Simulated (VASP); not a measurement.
# SnBrCl3 in VASP: further runs

Runs on SnBrCl3. Level: PBE. Tasks: relaxation of cell and atoms, single point.

All numbers are computed with VASP 6.6.1; they aren't measurements. Logs are shortened: lines on timing, memory, paths and dates and some standing lists are left out, and cuts for length are marked.

## 1. The cell of the first run

Symmetry: C2, No. 5, monoclinic system. The conventional cell has a = 7.072 Å, b = 7.100 Å, c = 4.991 Å, α = 90.00°, β = 90.01°, γ = 90.00°. Sn (site symmetry 2) has 6 Cl at 2.43 to 2.59 Å within 3.2 Å. Within 4.5 Å of Br (site symmetry 2) lie 12 Cl at 3.45 to 3.65 Å and 8 Sn at 4.28 to 4.40 Å. Cl (site symmetry 1) has 2 Sn at 2.43 to 2.59 Å within 3.2 Å. Within 3.3 Å of Cl (site symmetry 2) lie 2 Sn at 2.50 Å.

The cell was generated, and may not be a known phase.

## 2. Relaxation of cell and atoms, PBE

Contents of INCAR:

```
ALGO = Normal ; EDIFF = 1E-7
EDIFFG = -0.08 ; ENCUT = 500
GGA = PE ; GGA_COMPAT = False
IBRION = 2 ; ISIF = 3
ISMEAR = 0 ; LASPH = True
LCHARG = False ; LREAL = False
LWAVE = False ; NELM = 120
NELMIN = 4 ; NSW = 36
PREC = Accurate ; SIGMA = 0.15
```

Contents of KPOINTS:

```
k-points
0
Gamma
  3 3 3
```

Contents of POSCAR:

```
SnBrCl3
1.0
    3.5359818100     -3.5498434500      0.0000000000
    3.5359818100      3.5498434500      0.0000000000
   -0.0009750700      0.0000000000      4.9914615300
Sn Br Cl
1 1 3
Direct
    0.0086789900      0.9913210100      0.5000000000
    0.4981229900      0.5018770100      0.0000000000
    0.9969520000      0.5070850300      0.4812310000
    0.4929149700      0.0030480000      0.5187690000
    0.9845079900      0.0154920100      0.0000000000
```

Potentials or basis: VASP PAW PBE potentials, release 64 (Sn_d, Br, Cl).

Run with:

```
$ cat potpaw_PBE.64/Sn_d/POTCAR potpaw_PBE.64/Br/POTCAR potpaw_PBE.64/Cl/POTCAR > POTCAR
$ mpirun -np 1 vasp_std > vasp.out
```

OUTCAR:

```text
EDIFF = 1E-7
   EDIFFG = -0.08
   ENCUT = 500
   GGA = PE
   IBRION = 2
   ISIF = 3
   ISMEAR = 0
   LASPH = True
   LREAL = False
   NELM = 120
   NELMIN = 4
   NSW = 36
   PREC = Accurate

 ion  position               nearest neighbor table
   1  0.009  0.991  0.500-   3 2.43   4 2.43   5 2.50   5 2.50   3 2.59   4 2.59
   2  0.498  0.502  0.000-
   3  0.997  0.507  0.481-   1 2.43   1 2.59
   4  0.493  0.003  0.519-   1 2.43   1 2.59
   5  0.985  0.015  0.000-   1 2.50   1 2.50

  LATTYP: Found a base centered monoclinic cell.
 ALAT       =     7.0719636200
 B/A-ratio  =     1.0039201672
 C/A-ratio  =     0.7058098561
 COS(beta)  =    -0.0001953476

  Lattice vectors:

 A1 = (   3.5359818100,  -3.5498434500,   0.0000000000)
 A2 = (   3.5359818100,   3.5498434500,   0.0000000000)
 A3 = (  -0.0009750700,   0.0000000000,   4.9914615300)

Analysis of symmetry for initial positions (statically):
=====================================================================
 Subroutine PRICEL returns:
 Original cell was already a primitive cell.

 Routine SETGRP: Setting up the symmetry group for a
 base centered monoclinic supercell.

 Subroutine GETGRP returns: Found  2 space group operations
 (whereof  2 operations were pure point group operations)
 out of a pool of  4 trial point group operations.

The static configuration has the point symmetry C_2 .

Analysis of symmetry for dynamics (positions and initial velocities):
=====================================================================
 Subroutine PRICEL returns:
 Original cell was already a primitive cell.

 Routine SETGRP: Setting up the symmetry group for a
 base centered monoclinic supercell.

 Subroutine GETGRP returns: Found  2 space group operations
 (whereof  2 operations were pure point group operations)
 out of a pool of  4 trial point group operations.

The dynamic configuration has the point symmetry C_2 .

 Subroutine INISYM returns: Found  2 space group operations
 (whereof  2 operations are pure point group operations),
 and found     1 'primitive' translations

----------------------------------------------------------------------------------------

                                     Primitive cell

  volume of cell :     125.3075

  direct lattice vectors                    reciprocal lattice vectors
     3.535981810 -3.549843450  0.000000000     0.141403442 -0.140851282  0.000027623
     3.535981810  3.549843450  0.000000000     0.141403442  0.140851282  0.000027623
    -0.000975070  0.000000000  4.991461530     0.000000000  0.000000000  0.200342123

  length of vectors
     5.010444679  5.010444679  4.991461625     0.199584613  0.199584613  0.200342123

  position of ions in fractional coordinates (direct lattice)
     0.008678990  0.991321010  0.500000000
     0.498122990  0.501877010  0.000000000
     0.996952000  0.507085030  0.481231000
     0.492914970  0.003048000  0.518769000
     0.984507990  0.015492010  0.000000000

  ion indices of the primitive-cell ions
   primitive index   ion index
                 1           1
                 2           2
                 3           3
                 4           4
                 5           5

----------------------------------------------------------------------------------------

 KPOINTS: k-points

Automatic generation of k-mesh.
 Grid dimensions read from file:
 generate k-points for:    3    3    3

 Generating k-lattice:

  Cartesian coordinates                     Fractional coordinates (reciprocal lattice)
     0.047134481 -0.046950427  0.000009208     0.333333333  0.000000000  0.000000000
     0.047134481  0.046950427  0.000009208     0.000000000  0.333333333  0.000000000
     0.000000000  0.000000000  0.066780708     0.000000000  0.000000000  0.333333333

  Length of vectors
     0.066528204  0.066528204  0.066780708

  Shift w.r.t. Gamma in fractional coordinates (k-lattice)
     0.000000000  0.000000000  0.000000000

 Subroutine IBZKPT returns following result:
 ===========================================

 Found     10 irreducible k-points:

 Following reciprocal coordinates:
            Coordinates               Weight
  0.000000  0.000000  0.000000      1.000000
  0.333333  0.000000 -0.000000      4.000000
  0.333333  0.333333 -0.000000      2.000000
 -0.333333  0.333333  0.000000      2.000000
  0.000000  0.000000  0.333333      2.000000
  0.333333  0.000000  0.333333      4.000000
 -0.333333 -0.000000  0.333333      4.000000
  0.333333  0.333333  0.333333      2.000000
 -0.333333  0.333333  0.333333      4.000000
 -0.333333 -0.333333  0.333333      2.000000
   k-points           NKPTS =     10   k-points in BZ     NKDIM =     10   number of bands    NBANDS=     25
   number of dos      NEDOS =    301   number of ions     NIONS =      5
   total plane-waves  NPLWV =  57600
   dimension x,y,z NGX =    40 NGY =   40 NGZ =   36
   dimension x,y,z NGXF=    80 NGYF=   80 NGZF=   72
   ions per type =               1   1   3
   NGX,Y,Z   is equivalent  to a cutoff of  13.27, 13.27, 11.99 a.u.
   NGXF,Y,Z  is equivalent  to a cutoff of  26.54, 26.54, 23.98 a.u.
 SYSTEM =  unknown system
   PREC   = accura    normal or accurate (medium, high low for compatibility)
   ISTART =      0    job   : 0-new  1-cont  2-samecut
   ICHARG =      2    charge: 1-file 2-atom 10-const
   ISPIN  =      1    spin polarized calculation?
   LNONCOLLINEAR =      F non collinear calculations
   LSORBIT =      F    spin-orbit coupling
   LASPH  =      T    aspherical Exc in radial PAW
   ENCUT  =  500.0 eV  36.75 Ry    6.06 a.u.   9.14  9.14  9.10*2*pi/ulx,y,z
   NELM   =    120;   NELMIN=  4; NELMDL= -5     # of ELM steps
   EDIFF  = 0.1E-06   stopping-criterion for ELM
   LREAL  =      F    real-space projection
   EDIFFG = -.8E-01   stopping-criterion for IOM
   NSW    =     36    number of steps for IOM
   IBRION =      2    ionic relax: 0-MD 1-quasi-New 2-CG
   NFREE  =      1    steps in history (QN), initial steepest desc. (CG)
   ISIF   =      3    stress and relaxation
   ISYM   =      2    0-nonsym 1-usesym 2-fastsym
   POTIM  = 0.5000    time-step for ionic-motion
   TEBEG  =    0.0;   TEEND  =   0.0 temperature during run
   PSTRESS=    0.0 pullay stress
   NELECT =      42.0000    total number of electrons
   NUPDOWN=      -1.0000    fix difference up-down
   EMIN   =  10.00;   EMAX   =-10.00  energy-range for DOS
   EFERMI =   0.00;   METHOD = LEGACY
   ISMEAR =     0;   SIGMA  =   0.15  broadening in eV -4-tet -1-fermi 0-gaus
   EFERMI_NEDOS =   21; number of points for ismear=-14 and -15
   IALGO  =     38    algorithm
   IMIX   =      4    mixing-type and parameters
     AMIX     =   0.40;   BMIX     =  1.00
     AMIX_MAG =   1.60;   BMIX_MAG =  1.00
  volume/ion in A,a.u.               =      25.06       169.12
  Fermi-wavevector in a.u.,A,eV,Ry     =   1.137188  2.148974 17.595008  1.293197
  Thomas-Fermi vector in A             =   2.273893
   LORBIT       =      0    0 simple, 1 ext, 2 COOP (PROOUT), +10 PAW based schemes
   GGA     = PE    functional components
   LHFCALC =     F    Hartree Fock is set to
   AEXX    =    0.0000 exact exchange contribution
   IVDW    =     0    specifies the selected vdW correction
   LEPSILON=     F    determine dielectric tensor
   LRPA    =     F    only Hartree local field effects (RPA)
 conjugate gradient relaxation of ions
 non-spin polarized calculation
 Gauss-broadening in eV      SIGMA  =   0.15
  energy-cutoff  :      500.00
  volume of cell :      125.31
 maximum number of plane-waves:      3192
 NGX is ok and might be reduce to    40

--------------------------------------- Ionic step        1  -------------------------------------------

 number of electron      41.9999992 magnetization

 Free energy of the ion-electron system (eV)
  ---------------------------------------------------
  ext. energy  EPLUGINS =         0.00000000
  ---------------------------------------------------
  free energy    TOTEN  =       -12.45933323 eV

  energy without entropy =      -12.34950766  energy(sigma->0) =      -12.40442045

------------------------ aborting loop because EDIFF is reached ----------------------------------------

  FORCE on cell =-STRESS in cart. coord.  units (eV):
  Direction    XX          YY          ZZ          XY          YZ          ZX
  --------------------------------------------------------------------------------------
  -------------------------------------------------------------------------------------
  Total        4.7250855      4.6377026      4.4208963      0.0000000      0.0000000      0.0625818
  in kB       60.4147954     59.2975201     56.5254415      0.0000000      0.0000000      0.8001695
  external PRESSURE =      58.7459190 kB  Pullay stress =       0.0000000 kB
[... 63 lines left out ...]
  energy  without entropy=      -12.6446518771  energy(sigma->0) =      -12.71427089

--------------------------------------- Ionic step        3  -------------------------------------------

 number of electron      41.9999997 magnetization

 Free energy of the ion-electron system (eV)
  ---------------------------------------------------
  ext. energy  EPLUGINS =         0.00000000
  ---------------------------------------------------
  free energy    TOTEN  =       -12.78892171 eV

  energy without entropy =      -12.64660185  energy(sigma->0) =      -12.71776178

 E-fermi :   0.8965     XC(G=0):  -8.3199

 val. band max:        0.8956156302   @ k =   0.3333   0.3333  -0.0000
 cond. band min:       0.9067841729   @ k =  -0.3333  -0.0000   0.3333
 fundamental gap:      0.0111685427
 Fermi energy:         0.8964911703

 k-point     1 :       0.0000    0.0000    0.0000
  band No.  band energies     occupation
      1     -20.5444      2.00000
      2     -20.5423      2.00000
      3     -20.4593      2.00000
      4     -20.4587      2.00000
      5     -20.4578      2.00000
      6     -13.9770      2.00000
[... 301 lines left out ...]
  FREE ENERGIE OF THE ION-ELECTRON SYSTEM (eV)
  ---------------------------------------------------
  free  energy   TOTEN  =       -12.7889217099 eV

  energy  without entropy=      -12.6466018547  energy(sigma->0) =      -12.71776178

 reached required accuracy - stopping structural energy minimisation
```

Run time: 64 s. Hardware: 1 thread of Intel Xeon 8481C, shared host; peak memory 0.25 GiB.

What came out:

- Free energy: -12.7889 eV
- Relaxed volume: 29.17 Å³/atom
- Relaxed cell: a = 5.276 Å, b = 5.276 Å, c = 5.241 Å, α = 89.95°, β = 89.95°, γ = 90.17°
- Space group after relaxing (to 0.1 Å): C2 (No. 5)
- Energy gained by relaxing: 65.9 meV/atom
- Ionic steps: 3
- Pressure after relaxing: 0.0 GPa
- Largest force after relaxing: 0.070 eV/Å
- Band gap on the k mesh: zero (bands 21 and 22 overlap by 0.15 eV)

Forces on the atoms (eV/Å):
```
Sn   0.000 -0.070  0.000
Br   0.000  0.048  0.000
Cl   0.009  0.022  0.041
Cl  -0.009  0.022 -0.041
Cl   0.000 -0.021  0.000
```

Stress tensor (GPa, compression positive):
```
-0.07  0.00  0.00
 0.00 -0.08  0.00
 0.00  0.00  0.03
```

Step by step:
| step | energy change (eV) | largest force (eV/Å) | pressure (GPa) | volume (Å³) |
| --- | --- | --- | --- | --- |
| 1 | 0.0000 | 0.3598 | 5.87 | 125.31 |
| 2 | -0.3246 | 0.0529 | 0.57 | 142.72 |
| 3 | -0.3296 | 0.0702 | -0.04 | 145.87 |

Final structure:
```
Sn Br Cl
1.0
     3.72493   -3.73602    0.00250
     3.72493    3.73602    0.00250
     0.00251    0.00000    5.24101
Sn Br Cl
1 1 3
Direct
  0.00657 0.99343 0.50000
  0.49743 0.50257 0.00000
  0.99619 0.50316 0.48181
  0.49684 0.00381 0.51819
  0.98413 0.01586 0.00000
```

Caveat: the k points lie up to 0.40 Å⁻¹ apart in the final cell; the volume moved by over 15 % at a fixed basis, so the end points are rough; semilocal functionals underestimate gaps, and a narrow one can read as zero; spin-orbit coupling is left out, which moves the levels of the heavy elements; the relaxation stopped at a loose force limit of 0.08 eV/Å, so its end isn't a converged minimum.

## 3. Single point, PBE

This run uses another cell than the first one, of 29.60 Å³/atom.

Contents of INCAR:

```
PREC = Accurate
ENCUT = 500
EDIFF = 1E-6
ISMEAR = 0
SIGMA = 0.1
LREAL = False
LASPH = True
NELM = 120
ALGO = Normal
ISIF = 2
LWAVE = False
LCHARG = False
GGA = PE
NBANDS = 29
GGA_COMPAT = False
```

Contents of KPOINTS:

```
Automatic mesh
0
Gamma
  4 4 4
```

Contents of POSCAR:

```
SnBrCl3
1.0
    3.9276964209      0.0000000000      0.0000000000
    0.0000000000      4.2559772658      4.4272281259
    0.0000000000     -4.2559772658      4.4272281259
Sn Br Cl
1 1 3
Direct
    0.5000000000      0.1942123570      0.1942123570
    0.0000000000      0.4073239415      0.4073239415
    0.5000000000      0.9121666888      0.4667840848
    0.5000000000      0.4667840848      0.9121666888
    0.0000000000      0.0006898679      0.0006898679
```

Potentials or basis: VASP PAW PBE potentials, release 64 (Sn_d, Br, Cl).

Run with:

```
$ cat potpaw_PBE.64/Sn_d/POTCAR potpaw_PBE.64/Br/POTCAR potpaw_PBE.64/Cl/POTCAR > POTCAR
$ mpirun -np 1 vasp_std > vasp.out
```

OUTCAR:

```text
PREC = Accurate
   ENCUT = 500
   EDIFF = 1E-6
   ISMEAR = 0
   LREAL = False
   LASPH = True
   NELM = 120
   ISIF = 2
   GGA = PE

 ion  position               nearest neighbor table
   1  0.500  0.194  0.194-   3 2.36   4 2.36   5 2.61   5 2.61   2 2.72   2 2.72
   2  0.000  0.407  0.407-   1 2.72   1 2.72
   3  0.500  0.912  0.467-   1 2.36
   4  0.500  0.467  0.912-   1 2.36
   5  0.000  0.001  0.001-   1 2.61   1 2.61

  LATTYP: Found a base centered orthorhombic cell.
 ALAT       =     8.5119545316
 B/A-ratio  =     1.0402377291
 C/A-ratio  =     0.4614329654

  Lattice vectors:

 A1 = (   0.0000000000,   4.2559772658,  -4.4272281259)
 A2 = (   0.0000000000,   4.2559772658,   4.4272281259)
 A3 = (   3.9276964209,   0.0000000000,   0.0000000000)

Analysis of symmetry for initial positions (statically):
=====================================================================
 Subroutine PRICEL returns:
 Original cell was already a primitive cell.

 Routine SETGRP: Setting up the symmetry group for a
 base centered orthorhombic supercell.

[... 169 lines left out ...]
 E-fermi :   0.9101     XC(G=0):  -8.1086

 val. band max:        0.4309156645   @ k =   0.0000   0.0000   0.0000
 cond. band min:       1.7826328173   @ k =   0.0000   0.0000   0.0000
 fundamental gap:      1.3517171528
 Fermi energy:         0.9100667739

 k-point     1 :       0.0000    0.0000    0.0000
  band No.  band energies     occupation
      1     -20.7480      2.00000
      2     -20.7209      2.00000
      3     -20.7039      2.00000
      4     -20.5908      2.00000
      5     -20.5601      2.00000
      6     -14.2005      2.00000
[... 661 lines left out ...]
     28       9.4859      0.00000
     29      10.0547      0.00000

------------------------ aborting loop because EDIFF is reached ----------------------------------------

  FORCE on cell =-STRESS in cart. coord.  units (eV):
  Direction    XX          YY          ZZ          XY          YZ          ZX
  --------------------------------------------------------------------------------------
  -------------------------------------------------------------------------------------
  Total       -0.1281143      0.4354351      1.0032537      0.0000000      0.0000000      0.0000000
  in kB       -1.3867853      4.7134070     10.8598102      0.0000000      0.0000000      0.0000000
  external PRESSURE =       4.7288106 kB  Pullay stress =       0.0000000 kB

 VOLUME and BASIS-vectors are now :
 -----------------------------------------------------------------------------
  energy-cutoff  :      500.00
  volume of cell :      148.01
      direct lattice vectors                 reciprocal lattice vectors
     3.927696421  0.000000000  0.000000000     0.254602162  0.000000000  0.000000000
     0.000000000  4.255977266  4.427228126     0.000000000  0.117481831  0.112937483
     0.000000000 -4.255977266  4.427228126     0.000000000 -0.117481831  0.112937483

 POSITION                                       TOTAL-FORCE (eV/Angst)
 -----------------------------------------------------------------------------------
      1.96385      0.00000      1.71964         0.000000      0.000000      0.031081
      0.00000      0.00000      3.60663         0.000000      0.000000     -0.015804
      1.96385      1.89554      6.10493         0.000000      0.047513      0.001006
      1.96385     -1.89554      6.10493         0.000000     -0.047513      0.001006
      0.00000      0.00000      0.00611         0.000000      0.000000     -0.017290
 -----------------------------------------------------------------------------------
    total drift:                                0.000000      0.000000      0.000529

  FREE ENERGIE OF THE ION-ELECTRON SYSTEM (eV)
  ---------------------------------------------------
  free  energy   TOTEN  =       -14.9070613754 eV

  energy  without entropy=      -14.9070613754  energy(sigma->0) =      -14.90706138
```

OSZICAR:

```text
N       E                     dE             d eps       ncg     rms          rms(c)
DAV:   1     0.398973677159E+03    0.39897E+03   -0.18229E+04  1243   0.145E+03
DAV:   2     0.380409185048E+02   -0.36093E+03   -0.34551E+03  1396   0.375E+02
DAV:   3    -0.138537901456E+02   -0.51895E+02   -0.51377E+02  1423   0.137E+02
DAV:   4    -0.158638151587E+02   -0.20100E+01   -0.20025E+01  1604   0.319E+01
DAV:   5    -0.159137233667E+02   -0.49908E-01   -0.49896E-01  1664   0.491E+00    0.868E+00
DAV:   6    -0.149990128244E+02    0.91471E+00   -0.11831E+00  1640   0.136E+01    0.621E+00
DAV:   7    -0.149136514947E+02    0.85361E-01   -0.58025E-01  1668   0.503E+00    0.235E+00
DAV:   8    -0.149072665296E+02    0.63850E-02   -0.73189E-02  1773   0.227E+00    0.660E-01
DAV:   9    -0.149068010472E+02    0.46548E-03   -0.95929E-03  1629   0.836E-01    0.151E-01
DAV:  10    -0.149069384546E+02   -0.13741E-03   -0.11900E-03  1469   0.224E-01    0.921E-02
DAV:  11    -0.149070452838E+02   -0.10683E-03   -0.15277E-04  1533   0.759E-02    0.333E-02
DAV:  12    -0.149070563439E+02   -0.11060E-04   -0.15011E-05  1621   0.248E-02    0.129E-02
DAV:  13    -0.149070606159E+02   -0.42719E-05   -0.49626E-06  1333   0.136E-02    0.487E-03
DAV:  14    -0.149070613754E+02   -0.75955E-06   -0.99834E-07  1029   0.605E-03
   1 F= -.14907061E+02 E0= -.14907061E+02  d E =-.942894E-13
```

stdout:

```text
POSCAR found type information on POSCAR SnBrCl
 POSCAR found :  3 types and       5 ions
 scaLAPACK will be used
 LDA part: xc-table for (Slater+PW92), standard interpolation
 POSCAR, INCAR and KPOINTS ok, starting setup
 FFT: planning ... GRIDC
 FFT: planning ... GRID_SOFT
 FFT: planning ... GRID
 WAVECAR not read
 entering main loop
```

It took 70 s on 1 thread of Intel Xeon 8481C, shared host; peak memory 0.29 GiB.

What came out:

```yaml
Free_energy: -14.9071 eV
Pressure: 0.5 GPa
Largest_force: 0.048 eV/Å
Band_gap_on_the_k_mesh: 1.35 eV
```

Forces on the atoms (eV/Å):
```
Sn   0.000  0.000  0.031
Br   0.000  0.000 -0.016
Cl   0.000  0.048  0.001
Cl   0.000 -0.048  0.001
Cl   0.000  0.000 -0.017
```

Stress tensor (GPa, compression positive):
```
-0.14  0.00  0.00
 0.00  0.47  0.00
 0.00  0.00  1.09
```

Levels at points of the mesh, in eV from the valence-band top:
| k point | band 18 | band 19 | band 20 | band 21 | band 22 | band 23 | band 24 | band 25 |
| --- | --- | --- | --- | --- | --- | --- | --- | --- |
| (0.00, 0.00, 0.00) | -0.59 | -0.42 | -0.37 | 0.00 | 1.35 | 3.85 | 5.52 | 7.15 |
| (0.50, 0.00, 0.00) | -1.27 | -1.26 | -0.96 | -0.65 | 2.39 | 6.39 | 6.75 | 7.78 |
| (0.00, 0.50, 0.00) | -0.67 | -0.64 | -0.45 | -0.20 | 2.16 | 4.14 | 5.74 | 6.91 |
| (0.50, 0.50, 0.00) | -0.93 | -0.87 | -0.79 | -0.32 | 2.35 | 6.02 | 6.07 | 7.16 |
| (0.00, 0.50, 0.50) | -1.16 | -0.65 | -0.64 | -0.64 | 2.22 | 4.53 | 5.93 | 7.90 |
| (0.50, 0.50, 0.50) | -0.84 | -0.80 | -0.68 | -0.15 | 1.65 | 5.40 | 5.99 | 6.85 |

Caveat: spin-orbit coupling is left out, which moves the levels of the heavy elements. A k mesh can miss the band edges.
